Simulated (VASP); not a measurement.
# ZrC (Fm-3m) in VASP: single point with PBE

Aim: the single point of ZrC with PBE.

Everything below comes from runs of VASP 6.6.1. Logs are shortened: lines on timing, memory, paths and dates and some standing lists are left out, and cuts for length are marked.

**1. The cell of the first run**

It takes space group Fm-3m (No. 225, cubic). The conventional cell has a = 4.949 Å, b = 4.949 Å, c = 4.949 Å, α = 90.00°, β = 90.00°, γ = 90.00°. Within 3.3 Å of Zr (site symmetry m-3m) lie 6 C at 2.47 Å. Within 3.3 Å of C (site symmetry m-3m) lie 6 Zr at 2.47 Å.

**2. Single point, PBE, collinear spin, zero start**

INCAR

```
SYSTEM = ZrC
ALGO     = Normal         ! electronic algorithm
EDIFF    = 1E-6           ! SCF threshold, eV
ENCUT    = 600            ! plane-wave cutoff, eV
GGA      = PE             ! functional
GGA_COMPAT= .False.      
ISIF     = 2              ! what is computed and relaxed
ISMEAR   = -1             ! smearing method
ISPIN    = 2              ! spin polarisation
LASPH    = .True.         ! aspherical terms in the spheres
LCHARG   = .False.        ! write CHGCAR
LMAXMIX  = 4              ! l up to which the mixer works
LORBIT   = 11             ! projections on sites
LREAL    = .False.        ! projectors in reciprocal space
LWAVE    = .False.        ! write WAVECAR
MAGMOM   = 0 0            ! initial moments
NBANDS   = 19             ! bands
NELM     = 200            ! most SCF steps
PREC     = Accurate       ! precision mode
SIGMA    = 0.1            ! smearing width, eV
```

KPOINTS

```
k-points
0
Gamma
  6 6 6
  0 0 0
```

POSCAR

```
ZrC
1.0
    0.0000000000      2.4745000000      2.4745000000
    2.4745000000      0.0000000000      2.4745000000
    2.4745000000      2.4745000000      0.0000000000
Zr C
1 1
Direct
    0.0000000000      0.0000000000      0.0000000000
    0.5000000000      0.5000000000      0.5000000000
```

Potentials or basis: VASP PAW PBE potentials, release 64 (Zr_sv, C).

The run is started by

```console
> cat potpaw_PBE.64/Zr_sv/POTCAR potpaw_PBE.64/C/POTCAR > POTCAR
> mpirun -np 1 vasp_std > vasp.out
```

OUTCAR:

```text
SYSTEM = ZrC
   EDIFF = 1E-6
   ENCUT = 600
   GGA = PE
   ISIF = 2
   ISMEAR = -1
   ISPIN = 2
   LASPH = .True.
   LORBIT = 11
   LREAL = .False.
   NELM = 200
   PREC = Accurate

 ion  position               nearest neighbor table
   1  0.000  0.000  0.000-   2 2.47   2 2.47   2 2.47   2 2.47   2 2.47   2 2.47
   2  0.500  0.500  0.500-   1 2.47   1 2.47   1 2.47   1 2.47   1 2.47   1 2.47

  LATTYP: Found a face centered cubic cell.
 ALAT       =     4.9490000000

  Lattice vectors:

 A1 = (   0.0000000000,   2.4745000000,   2.4745000000)
 A2 = (   2.4745000000,   0.0000000000,   2.4745000000)
 A3 = (   2.4745000000,   2.4745000000,   0.0000000000)

Analysis of symmetry for initial positions (statically):
=====================================================================
 Subroutine PRICEL returns:
 Original cell was already a primitive cell.

 Routine SETGRP: Setting up the symmetry group for a
 face centered cubic supercell.

 Subroutine GETGRP returns: Found 48 space group operations
 (whereof 48 operations were pure point group operations)
 out of a pool of 48 trial point group operations.

The static configuration has the point symmetry O_h .

Analysis of symmetry for dynamics (positions and initial velocities):
=====================================================================
 Subroutine PRICEL returns:
 Original cell was already a primitive cell.

 Routine SETGRP: Setting up the symmetry group for a
 face centered cubic supercell.

 Subroutine GETGRP returns: Found 48 space group operations
 (whereof 48 operations were pure point group operations)
 out of a pool of 48 trial point group operations.

The dynamic configuration has the point symmetry O_h .

Analysis of structural, dynamic, and magnetic symmetry:
=====================================================================
 Subroutine PRICEL returns:
 Original cell was already a primitive cell.

 Routine SETGRP: Setting up the symmetry group for a
 face centered cubic supercell.

 Subroutine GETGRP returns: Found 48 space group operations
 (whereof 48 operations were pure point group operations)
 out of a pool of 48 trial point group operations.

The overall configuration has the point symmetry O_h .

 Subroutine INISYM returns: Found 48 space group operations
 (whereof 48 operations are pure point group operations),
 and found     1 'primitive' translations

----------------------------------------------------------------------------------------

                                     Primitive cell

  volume of cell :      30.3035

  direct lattice vectors                    reciprocal lattice vectors
     0.000000000  2.474500000  2.474500000    -0.202061022  0.202061022  0.202061022
     2.474500000  0.000000000  2.474500000     0.202061022 -0.202061022  0.202061022
     2.474500000  2.474500000  0.000000000     0.202061022  0.202061022 -0.202061022

  length of vectors
     3.499471460  3.499471460  3.499471460     0.349979957  0.349979957  0.349979957

  position of ions in fractional coordinates (direct lattice)
     0.000000000  0.000000000  0.000000000
     0.500000000  0.500000000  0.500000000

  ion indices of the primitive-cell ions
   primitive index   ion index
                 1           1
                 2           2

----------------------------------------------------------------------------------------

 KPOINTS: k-points

Automatic generation of k-mesh.
 Grid dimensions read from file:
 generate k-points for:    6    6    6

 Generating k-lattice:

  Cartesian coordinates                     Fractional coordinates (reciprocal lattice)
    -0.033676837  0.033676837  0.033676837     0.166666667  0.000000000  0.000000000
     0.033676837 -0.033676837  0.033676837     0.000000000  0.166666667  0.000000000
     0.033676837  0.033676837 -0.033676837     0.000000000  0.000000000  0.166666667

  Length of vectors
     0.058329993  0.058329993  0.058329993

  Shift w.r.t. Gamma in fractional coordinates (k-lattice)
     0.000000000  0.000000000  0.000000000

 Subroutine IBZKPT returns following result:
 ===========================================

 Found     16 irreducible k-points:

 Following reciprocal coordinates:
            Coordinates               Weight
  0.000000  0.000000  0.000000      1.000000
  0.166667  0.000000  0.000000      8.000000
  0.333333  0.000000  0.000000      8.000000
  0.500000  0.000000  0.000000      4.000000
  0.166667  0.166667  0.000000      6.000000
  0.333333  0.166667  0.000000     24.000000
[... 8 lines left out ...]
 -0.333333  0.333333  0.166667     24.000000
 -0.333333  0.500000  0.166667     12.000000
   k-points           NKPTS =     16   k-points in BZ     NKDIM =     16   number of bands    NBANDS=     19
   number of dos      NEDOS =    301   number of ions     NIONS =      2
   total plane-waves  NPLWV =  21952
   dimension x,y,z NGX =    28 NGY =   28 NGZ =   28
   dimension x,y,z NGXF=    56 NGYF=   56 NGZF=   56
   ions per type =               1   1
   NGX,Y,Z   is equivalent  to a cutoff of  13.30, 13.30, 13.30 a.u.
   NGXF,Y,Z  is equivalent  to a cutoff of  26.60, 26.60, 26.60 a.u.
 SYSTEM =  ZrC
   PREC   = accura    normal or accurate (medium, high low for compatibility)
   ISTART =      0    job   : 0-new  1-cont  2-samecut
   ICHARG =      2    charge: 1-file 2-atom 10-const
   ISPIN  =      2    spin polarized calculation?
   LNONCOLLINEAR =      F non collinear calculations
   LSORBIT =      F    spin-orbit coupling
   LASPH  =      T    aspherical Exc in radial PAW
   ENCUT  =  600.0 eV  44.10 Ry    6.64 a.u.   6.99  6.99  6.99*2*pi/ulx,y,z
   NELM   =    200;   NELMIN=  2; NELMDL= -5     # of ELM steps
   EDIFF  = 0.1E-05   stopping-criterion for ELM
   LREAL  =      F    real-space projection
   EDIFFG = 0.1E-04   stopping-criterion for IOM
   NSW    =      0    number of steps for IOM
   IBRION =     -1    ionic relax: 0-MD 1-quasi-New 2-CG
   NFREE  =      0    steps in history (QN), initial steepest desc. (CG)
   ISIF   =      2    stress and relaxation
   ISYM   =      2    0-nonsym 1-usesym 2-fastsym
   POTIM  = 0.5000    time-step for ionic-motion
   TEBEG  =    0.0;   TEEND  =   0.0 temperature during run
   PSTRESS=    0.0 pullay stress
   NELECT =      16.0000    total number of electrons
   NUPDOWN=      -1.0000    fix difference up-down
   EMIN   =  10.00;   EMAX   =-10.00  energy-range for DOS
   EFERMI =   0.00;   METHOD = LEGACY
   ISMEAR =    -1;   SIGMA  =   0.10  broadening in eV -4-tet -1-fermi 0-gaus
   EFERMI_NEDOS =   21; number of points for ismear=-14 and -15
   IALGO  =     38    algorithm
   IMIX   =      4    mixing-type and parameters
     AMIX     =   0.40;   BMIX     =  1.00
     AMIX_MAG =   1.60;   BMIX_MAG =  1.00
  volume/ion in A,a.u.               =      15.15       102.25
  Fermi-wavevector in a.u.,A,eV,Ry     =   1.323175  2.500439 23.820981  1.750793
  Thomas-Fermi vector in A             =   2.452802
   LORBIT       =     11    0 simple, 1 ext, 2 COOP (PROOUT), +10 PAW based schemes
   GGA     = PE    functional components
   LHFCALC =     F    Hartree Fock is set to
   AEXX    =    0.0000 exact exchange contribution
   IVDW    =     0    specifies the selected vdW correction
   LEPSILON=     F    determine dielectric tensor
   LRPA    =     F    only Hartree local field effects (RPA)
 spin polarized calculation
  energy-cutoff  :      600.00
  volume of cell :       30.30
 maximum number of plane-waves:      1020
   NGX = 13   NGY = 13   NGZ = 13

 number of electron      16.0000000 magnetization      -0.0000127

 number of electron      16.0000000 magnetization       0.0000014

 Free energy of the ion-electron system (eV)
  ---------------------------------------------------
  ext. energy  EPLUGINS =         0.00000000
  ---------------------------------------------------
  free energy    TOTEN  =       -19.10403218 eV

  energy without entropy =      -19.08977712  energy(sigma->0) =      -19.09690465

 E-fermi :   7.8920     XC(G=0): -11.3876

 val. band max:        7.8830261115   @ k =   0.5000   0.5000   0.0000
 cond. band min:       8.1801616073   @ k =   0.1667   0.1667   0.0000
 fundamental gap:      0.2971354958
 Fermi energy:         7.8919502072

 spin component 1

 k-point     1 :       0.0000    0.0000    0.0000
  band No.  band energies     occupation
      1     -40.7947      1.00000
      2     -18.5728      1.00000
      3     -18.5728      1.00000
      4     -18.5728      1.00000
      5      -2.7984      1.00000
      6       8.8333      0.00008
[... 11 lines left out ...]
     18      27.7264      0.00000
     19      30.2522      0.00000
[... 309 lines left out ...]
 k-point    16 :      -0.3333    0.5000    0.1667
  band No.  band energies     occupation
      1     -40.7299      1.00000
      2     -18.9235      1.00000
      3     -18.7981      1.00000
      4     -18.7419      1.00000
      5      -1.2554      1.00000
      6       5.6781      1.00000
[... 11 lines left out ...]
     18      25.5930      0.00000
     19      25.7085      0.00000
 Fermi energy:         7.8919502072

 spin component 2

 k-point     1 :       0.0000    0.0000    0.0000
  band No.  band energies     occupation
      1     -40.7947      1.00000
      2     -18.5728      1.00000
      3     -18.5728      1.00000
      4     -18.5728      1.00000
      5      -2.7984      1.00000
      6       8.8333      0.00008
[... 11 lines left out ...]
     18      27.7264      0.00000
     19      30.2522      0.00000
[... 309 lines left out ...]
 k-point    16 :      -0.3333    0.5000    0.1667
  band No.  band energies     occupation
      1     -40.7299      1.00000
      2     -18.9235      1.00000
      3     -18.7981      1.00000
      4     -18.7419      1.00000
      5      -1.2554      1.00000
      6       5.6781      1.00000
[... 11 lines left out ...]
     18      25.5930      0.00000
     19      25.7085      0.00000

------------------------ aborting loop because EDIFF is reached ----------------------------------------

  FORCE on cell =-STRESS in cart. coord.  units (eV):
  Direction    XX          YY          ZZ          XY          YZ          ZX
  --------------------------------------------------------------------------------------
  -------------------------------------------------------------------------------------
  Total       -4.5921335     -4.5921335     -4.5921335      0.0000000      0.0000000     -0.0000000
  in kB     -242.7910726   -242.7910726   -242.7910726      0.0000000      0.0000000     -0.0000000
  external PRESSURE =    -242.7910726 kB  Pullay stress =       0.0000000 kB

 VOLUME and BASIS-vectors are now :
 -----------------------------------------------------------------------------
  energy-cutoff  :      600.00
  volume of cell :       30.30
      direct lattice vectors                 reciprocal lattice vectors
     0.000000000  2.474500000  2.474500000    -0.202061022  0.202061022  0.202061022
     2.474500000  0.000000000  2.474500000     0.202061022 -0.202061022  0.202061022
     2.474500000  2.474500000  0.000000000     0.202061022  0.202061022 -0.202061022

 POSITION                                       TOTAL-FORCE (eV/Angst)
 -----------------------------------------------------------------------------------
      0.00000      0.00000      0.00000        -0.000000      0.000000      0.000000
      2.47450      2.47450      2.47450         0.000000     -0.000000     -0.000000
 -----------------------------------------------------------------------------------
    total drift:                                0.000000      0.000000      0.000000

  FREE ENERGIE OF THE ION-ELECTRON SYSTEM (eV)
  ---------------------------------------------------
  free  energy   TOTEN  =       -19.1040321801 eV

  energy  without entropy=      -19.0897771238  energy(sigma->0) =      -19.09690465

 total charge

# of ion       s       p       d       tot
------------------------------------------
    1        2.150   6.007   1.453   9.610
    2        0.869   1.394   0.000   2.263
--------------------------------------------------
tot          3.019   7.402   1.453  11.873

 magnetization (x)

# of ion       s       p       d       tot
------------------------------------------
    1       -0.000   0.000  -0.000  -0.000
    2       -0.000  -0.000   0.000  -0.000
--------------------------------------------------
tot         -0.000  -0.000  -0.000  -0.000
```

Run time: 17 s. Hardware: 1 thread of Intel Xeon 8481C, shared host; peak memory 0.18 GiB.

Results:

| Property | Result |
| --- | --- |
| Free energy | -19.1040 eV |
| Pressure | -24.3 GPa |
| Band gap on the k mesh | zero (filled and empty bands overlap) |
| Net moment | 0.00 μB per cell |
| Valence electrons inside the program's atomic spheres | Zr 9.61; C 2.26 |

Caveat: the k points lie up to 0.37 Å⁻¹ apart, too coarse for converged energies and pressures of a metal.

The gap in the log of VASP goes by the Fermi energy; the results here count the filled bands.